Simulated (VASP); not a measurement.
Write the native input for VASP 6.6.1 that does the following.

```yaml
Task: single point
Functional: LDA
Potentials_or_basis: VASP PAW LDA potentials, release 64 (Ga_d, N)
Cutoff: 520 eV
k_mesh: 6 × 6 × 6
Occupations: gaussian, width 0.05 eV
Spin: no spin polarisation
Dipole_correction: no
Further_INCAR_settings: ALGO = Normal; EDIFF = 1e-06; NBANDS = 46
```

The structure of GaN lies in POSCAR:

```
GaN
1.0
    5.1049014209      0.0078483290      0.2261428592
   -0.0078483290     -4.0697651184     -0.0686800096
   -0.2261428592     -0.0686800096     -4.3992459713
Ga N
4 4
Direct
   -0.0113150955      0.5081611080      0.5008188595
    0.4961488283     -0.0211960280      0.4935965753
    0.5002303159      0.5008702256      0.0073740337
    0.0141499173      0.0007893679     -0.0069916048
    0.7681466393      0.7555144503      0.7512357821
    0.2631500565      0.2321254575      0.7460082876
    0.2237874663      0.7621529372      0.2540801600
    0.7457018719      0.2615824815      0.2538779066
```

This cell differs from its parent crystal: atoms moved at random and the cell strained at random.

The input as run:

INCAR

```
  PREC = Accurate
  ENCUT = 520
  EDIFF = 1E-6
  ISMEAR = 0
  SIGMA = 0.05
  LREAL = False
  LASPH = True
  NELM = 100
  ALGO = Normal
  ISIF = 2
  LWAVE = False
  LCHARG = False
  GGA = CA
  NBANDS = 46
```

KPOINTS

```
Automatic mesh
0
Gamma
  6 6 6
```

Potentials or basis: VASP PAW LDA potentials, release 64 (Ga_d, N).

Launch:

```sh
$ cat potpaw_LDA.64/Ga_d/POTCAR potpaw_LDA.64/N/POTCAR > POTCAR
$ mpirun -np 1 vasp_std > vasp.out
```

Results of the run:

```json
{
  "Pressure": "-2.4 GPa",
  "Largest force": "3.336 eV/Å",
  "Band gap on the k mesh": "0.92 eV"
}
```

Caveat: the cell differs from its parent crystal (atoms moved at random and the cell strained at random); forces of over 1 eV/Å act on the atoms, so gaps and moduli don't describe the material at rest.

It took 3.1 min on 1 thread of Intel(R) Xeon(R) Platinum 8481C CPU @ 2.70GHz (Sapphire Rapids), with other jobs on the host, peak memory 0.41 GiB.
